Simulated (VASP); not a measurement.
# ScPbS4 (F-43m) in VASP: single point with PBE

Aim: the single point of ScPbS4 with PBE.

All numbers are computed with VASP 6.6.1; they aren't measurements. Logs are shortened: lines on timing, memory, paths and dates and some standing lists are left out, and cuts for length are marked.

## Step 1: The cell of the first run

Symmetry: F-43m, No. 216, cubic system. Conventional cell: a = 7.780 Å, b = 7.780 Å, c = 7.780 Å, α = 90.00°, β = 90.00°, γ = 90.00°. Within 4.2 Å of Sc (site symmetry -43m) lie 12 S at 3.22 Å and 4 Pb at 3.37 Å. Within 4.2 Å of Pb (site symmetry -43m) lie 12 S at 3.23 Å and 4 Sc at 3.37 Å. S (site symmetry 3m) has 6 S at 2.70 to 2.80 Å and 3 Sc at 3.22 Å and 3 Pb at 3.23 Å within 3.6 Å.

## Step 2: Single point, PBE

INCAR reads:

```
SYSTEM = ScPbS4
PREC     = Accurate       ! precision mode
ENCUT    = 500            ! plane-wave cutoff, eV
EDIFF    = 1E-6           ! SCF threshold, eV
ISMEAR   = 0              ! smearing method
SIGMA    = 0.1            ! smearing width, eV
LREAL    = .False.        ! projectors in reciprocal space
LASPH    = .True.         ! aspherical terms in the spheres
NELM     = 120            ! most SCF steps
ALGO     = Normal         ! electronic algorithm
ISIF     = 2              ! what is computed and relaxed
LWAVE    = .False.        ! write WAVECAR
LCHARG   = .False.        ! write CHGCAR
GGA      = PE             ! functional
NBANDS   = 34             ! bands
GGA_COMPAT= .False.
```

KPOINTS reads:

```
regular mesh
0
Gamma
  8 8 8
  0 0 0
```

POSCAR reads:

```
ScPbS4
1.0
    0.0000000000      3.8900525455      3.8900525455
    3.8900525455      0.0000000000      3.8900525455
    3.8900525455      3.8900525455      0.0000000000
Sc Pb S
1 1 4
Direct
    0.2500000000      0.2500000000      0.2500000000
    0.0000000000      0.0000000000      0.0000000000
    0.6228702458      0.6228702458      0.6228702458
    0.1313892625      0.6228702458      0.6228702458
    0.6228702458      0.6228702458      0.1313892625
    0.6228702458      0.1313892625      0.6228702458
```

Potentials or basis: VASP PAW PBE potentials, release 64 (Sc_sv, Pb_d, S).

Command:

```sh
> cat potpaw_PBE.64/Sc_sv/POTCAR potpaw_PBE.64/Pb_d/POTCAR potpaw_PBE.64/S/POTCAR > POTCAR
> mpirun -np 1 vasp_std > vasp.out
```

OUTCAR:

```text
SYSTEM = ScPbS4
   PREC = Accurate
   ENCUT = 500
   EDIFF = 1E-6
   ISMEAR = 0
   LREAL = .False.
   LASPH = .True.
   NELM = 120
   ISIF = 2
   GGA = PE

 ion  position               nearest neighbor table
   1  0.250  0.250  0.250-   2 3.37   2 3.37   2 3.37   2 3.37
   2  0.000  0.000  0.000-   5 3.23   6 3.23   4 3.23   5 3.23   4 3.23   6 3.23   3 3.23   3 3.23
                             3 3.23   4 3.23   6 3.23   5 3.23   1 3.37   1 3.37   1 3.37   1 3.37
   3  0.623  0.623  0.623-   4 2.70   5 2.70   6 2.70   2 3.23   2 3.23   2 3.23
   4  0.131  0.623  0.623-   3 2.70   5 2.70   6 2.70   2 3.23   2 3.23   2 3.23
   5  0.623  0.623  0.131-   3 2.70   4 2.70   6 2.70   2 3.23   2 3.23   2 3.23
   6  0.623  0.131  0.623-   3 2.70   4 2.70   5 2.70   2 3.23   2 3.23   2 3.23

  LATTYP: Found a face centered cubic cell.
 ALAT       =     7.7801050910

  Lattice vectors:

 A1 = (   0.0000000000,   3.8900525455,   3.8900525455)
 A2 = (   3.8900525455,   0.0000000000,   3.8900525455)
 A3 = (   3.8900525455,   3.8900525455,   0.0000000000)

Analysis of symmetry for initial positions (statically):
=====================================================================
 Subroutine PRICEL returns:
 Original cell was already a primitive cell.

 Routine SETGRP: Setting up the symmetry group for a
 face centered cubic supercell.

 Subroutine GETGRP returns: Found 24 space group operations
 (whereof 24 operations were pure point group operations)
 out of a pool of 48 trial point group operations.

The static configuration has the point symmetry T_d .

Analysis of symmetry for dynamics (positions and initial velocities):
=====================================================================
 Subroutine PRICEL returns:
 Original cell was already a primitive cell.

 Routine SETGRP: Setting up the symmetry group for a
 face centered cubic supercell.

 Subroutine GETGRP returns: Found 24 space group operations
 (whereof 24 operations were pure point group operations)
 out of a pool of 48 trial point group operations.

The dynamic configuration has the point symmetry T_d .

 Subroutine INISYM returns: Found 24 space group operations
 (whereof 24 operations are pure point group operations),
 and found     1 'primitive' translations

----------------------------------------------------------------------------------------

                                     Primitive cell

  volume of cell :     117.7325

  direct lattice vectors                    reciprocal lattice vectors
     0.000000000  3.890052546  3.890052546    -0.128532968  0.128532968  0.128532968
     3.890052546  0.000000000  3.890052546     0.128532968 -0.128532968  0.128532968
     3.890052546  3.890052546  0.000000000     0.128532968  0.128532968 -0.128532968

  length of vectors
     5.501365068  5.501365068  5.501365068     0.222625631  0.222625631  0.222625631

  position of ions in fractional coordinates (direct lattice)
     0.250000000  0.250000000  0.250000000
     0.000000000  0.000000000  0.000000000
     0.622870246  0.622870246  0.622870246
     0.131389263  0.622870246  0.622870246
     0.622870246  0.622870246  0.131389263
     0.622870246  0.131389263  0.622870246

  ion indices of the primitive-cell ions
   primitive index   ion index
                 1           1
                 2           2
                 3           3
                 4           4
                 5           5
                 6           6

----------------------------------------------------------------------------------------

 KPOINTS: regular mesh

Automatic generation of k-mesh.
 Grid dimensions read from file:
 generate k-points for:    8    8    8

 Generating k-lattice:

  Cartesian coordinates                     Fractional coordinates (reciprocal lattice)
    -0.016066621  0.016066621  0.016066621     0.125000000  0.000000000  0.000000000
     0.016066621 -0.016066621  0.016066621     0.000000000  0.125000000  0.000000000
     0.016066621  0.016066621 -0.016066621     0.000000000  0.000000000  0.125000000

  Length of vectors
     0.027828204  0.027828204  0.027828204

  Shift w.r.t. Gamma in fractional coordinates (k-lattice)
     0.000000000  0.000000000  0.000000000

 Subroutine IBZKPT returns following result:
 ===========================================

 Found     29 irreducible k-points:

 Following reciprocal coordinates:
            Coordinates               Weight
  0.000000  0.000000  0.000000      1.000000
  0.125000  0.000000  0.000000      8.000000
  0.250000  0.000000  0.000000      8.000000
  0.375000  0.000000  0.000000      8.000000
  0.500000  0.000000  0.000000      4.000000
  0.125000  0.125000  0.000000      6.000000
[... 16 lines left out ...]
  0.500000  0.250000  0.125000     48.000000
 -0.375000  0.250000  0.125000     24.000000
 [... further k-points ...]
   k-points           NKPTS =     29   k-points in BZ     NKDIM =     29   number of bands    NBANDS=     34
   number of dos      NEDOS =    301   number of ions     NIONS =      6
   total plane-waves  NPLWV =  64000
   dimension x,y,z NGX =    40 NGY =   40 NGZ =   40
   dimension x,y,z NGXF=    80 NGYF=   80 NGZF=   80
   ions per type =               1   1   4
   NGX,Y,Z   is equivalent  to a cutoff of  12.09, 12.09, 12.09 a.u.
   NGXF,Y,Z  is equivalent  to a cutoff of  24.18, 24.18, 24.18 a.u.
 SYSTEM =  ScPbS4
   PREC   = accura    normal or accurate (medium, high low for compatibility)
   ISTART =      0    job   : 0-new  1-cont  2-samecut
   ICHARG =      2    charge: 1-file 2-atom 10-const
   ISPIN  =      1    spin polarized calculation?
   LNONCOLLINEAR =      F non collinear calculations
   LSORBIT =      F    spin-orbit coupling
   LASPH  =      T    aspherical Exc in radial PAW
   ENCUT  =  500.0 eV  36.75 Ry    6.06 a.u.  10.03 10.03 10.03*2*pi/ulx,y,z
   NELM   =    120;   NELMIN=  2; NELMDL= -5     # of ELM steps
   EDIFF  = 0.1E-05   stopping-criterion for ELM
   LREAL  =      F    real-space projection
   EDIFFG = 0.1E-04   stopping-criterion for IOM
   NSW    =      0    number of steps for IOM
   IBRION =     -1    ionic relax: 0-MD 1-quasi-New 2-CG
   NFREE  =      0    steps in history (QN), initial steepest desc. (CG)
   ISIF   =      2    stress and relaxation
   ISYM   =      2    0-nonsym 1-usesym 2-fastsym
   POTIM  = 0.5000    time-step for ionic-motion
   TEBEG  =    0.0;   TEEND  =   0.0 temperature during run
   PSTRESS=    0.0 pullay stress
   NELECT =      49.0000    total number of electrons
   NUPDOWN=      -1.0000    fix difference up-down
   EMIN   =  10.00;   EMAX   =-10.00  energy-range for DOS
   EFERMI =   0.00;   METHOD = LEGACY
   ISMEAR =     0;   SIGMA  =   0.10  broadening in eV -4-tet -1-fermi 0-gaus
   EFERMI_NEDOS =   21; number of points for ismear=-14 and -15
   IALGO  =     38    algorithm
   IMIX   =      4    mixing-type and parameters
     AMIX     =   0.40;   BMIX     =  1.00
     AMIX_MAG =   1.60;   BMIX_MAG =  1.00
  volume/ion in A,a.u.               =      19.62       132.42
  Fermi-wavevector in a.u.,A,eV,Ry     =   1.222291  2.309796 20.327050  1.493996
  Thomas-Fermi vector in A             =   2.357443
   LORBIT       =      0    0 simple, 1 ext, 2 COOP (PROOUT), +10 PAW based schemes
   GGA     = PE    functional components
   LHFCALC =     F    Hartree Fock is set to
   AEXX    =    0.0000 exact exchange contribution
   IVDW    =     0    specifies the selected vdW correction
   LEPSILON=     F    determine dielectric tensor
   LRPA    =     F    only Hartree local field effects (RPA)
 non-spin polarized calculation
 Gauss-broadening in eV      SIGMA  =   0.10
  energy-cutoff  :      500.00
  volume of cell :      117.73
 maximum number of plane-waves:      3004
   NGX = 21   NGY = 21   NGZ = 21

 number of electron      48.9999999 magnetization

 Free energy of the ion-electron system (eV)
  ---------------------------------------------------
  ext. energy  EPLUGINS =         0.00000000
  ---------------------------------------------------
  free energy    TOTEN  =       -24.30313132 eV

  energy without entropy =      -24.26618310  energy(sigma->0) =      -24.28465721

 E-fermi :   7.2660     XC(G=0): -10.6124

 val. band max:        7.2638117716   @ k =  -0.3750   0.3750   0.1250
 cond. band min:       7.2677806795   @ k =   0.5000   0.2500   0.0000
 fundamental gap:      0.0039689079
 Fermi energy:         7.2659691848

 k-point     1 :       0.0000    0.0000    0.0000
  band No.  band energies     occupation
      1     -43.6489      2.00000
      2     -22.2458      2.00000
      3     -22.2458      2.00000
      4     -22.2458      2.00000
      5     -10.0368      2.00000
      6     -10.0368      2.00000
[... 26 lines left out ...]
     33       9.0638      0.00000
     34       9.3877      0.00000

 k-point     2 :       0.1250    0.0000    0.0000
  band No.  band energies     occupation
      1     -43.6489      2.00000
      2     -22.2460      2.00000
      3     -22.2458      2.00000
      4     -22.2458      2.00000
      5     -10.0380      2.00000
      6     -10.0362      2.00000
[... 26 lines left out ...]
     33       9.2786      0.00000
     34       9.2787      0.00000

 k-point     3 :       0.2500    0.0000    0.0000
  band No.  band energies     occupation
      1     -43.6489      2.00000
      2     -22.2466      2.00000
      3     -22.2458      2.00000
      4     -22.2458      2.00000
      5     -10.0410      2.00000
      6     -10.0352      2.00000
[... 26 lines left out ...]
     33       9.7832      0.00000
     34       9.7832      0.00000
[... 704 lines left out ...]
 k-point    23 :       0.5000    0.2500    0.1250
  band No.  band energies     occupation
      1     -43.6489      2.00000
      2     -22.2470      2.00000
      3     -22.2463      2.00000
      4     -22.2460      2.00000
      5     -10.0456      2.00000
      6     -10.0352      2.00000
[... 26 lines left out ...]
     33      10.0813      0.00000
     34      10.3822      0.00000

 k-point    24 :      -0.3750    0.2500    0.1250
  band No.  band energies     occupation
      1     -43.6489      2.00000
      2     -22.2471      2.00000
      3     -22.2464      2.00000
      4     -22.2461      2.00000
      5     -10.0461      2.00000
      6     -10.0361      2.00000
[... 26 lines left out ...]
     33      10.0220      0.00000
     34      10.5808      0.00000

 [... further k-points ...]

------------------------ aborting loop because EDIFF is reached ----------------------------------------

  FORCE on cell =-STRESS in cart. coord.  units (eV):
  Direction    XX          YY          ZZ          XY          YZ          ZX
  --------------------------------------------------------------------------------------
  -------------------------------------------------------------------------------------
  Total       -0.0373269     -0.0373269     -0.0373269      0.0000000      0.0000000     -0.0000000
  in kB       -0.5079671     -0.5079671     -0.5079671      0.0000000      0.0000000     -0.0000000
  external PRESSURE =      -0.5079671 kB  Pullay stress =       0.0000000 kB

 VOLUME and BASIS-vectors are now :
 -----------------------------------------------------------------------------
  energy-cutoff  :      500.00
  volume of cell :      117.73
      direct lattice vectors                 reciprocal lattice vectors
     0.000000000  3.890052546  3.890052546    -0.128532968  0.128532968  0.128532968
     3.890052546  0.000000000  3.890052546     0.128532968 -0.128532968  0.128532968
     3.890052546  3.890052546  0.000000000     0.128532968  0.128532968 -0.128532968

 POSITION                                       TOTAL-FORCE (eV/Angst)
 -----------------------------------------------------------------------------------
      1.94503      1.94503      1.94503        -0.000000     -0.000000     -0.000000
      0.00000      0.00000      0.00000        -0.000000     -0.000000     -0.000000
      4.84600      4.84600      4.84600        -0.004933     -0.004933     -0.004933
      4.84600      2.93411      2.93411        -0.004933      0.004933      0.004933
      2.93411      2.93411      4.84600         0.004933      0.004933     -0.004933
      2.93411      4.84600      2.93411         0.004933     -0.004933      0.004933
 -----------------------------------------------------------------------------------
    total drift:                                0.000001      0.000001      0.000001

  FREE ENERGIE OF THE ION-ELECTRON SYSTEM (eV)
  ---------------------------------------------------
  free  energy   TOTEN  =       -24.3031313234 eV

  energy  without entropy=      -24.2661831013  energy(sigma->0) =      -24.28465721
```

It took 2 min on 1 thread of Intel Xeon 8481C, shared host; peak memory 0.3 GiB.

Results:

- Free energy: -24.3031 eV
- Pressure: -0.1 GPa
- Largest force: 0.009 eV/Å
- Band gap on the k mesh: zero (an odd number of electrons rules out a gap without spin polarisation)

Forces in eV/Å, atoms in the order of the input:
```
Sc   0.000  0.000  0.000
Pb   0.000  0.000  0.000
S   -0.005 -0.005 -0.005
S   -0.005  0.005  0.005
S    0.005  0.005 -0.005
S    0.005 -0.005  0.005
```

Caveat: spin-orbit coupling is left out, which moves the levels of the heavy elements; an odd number of electrons without spin polarisation forces a metal; a magnetic or distorted state may lie lower.
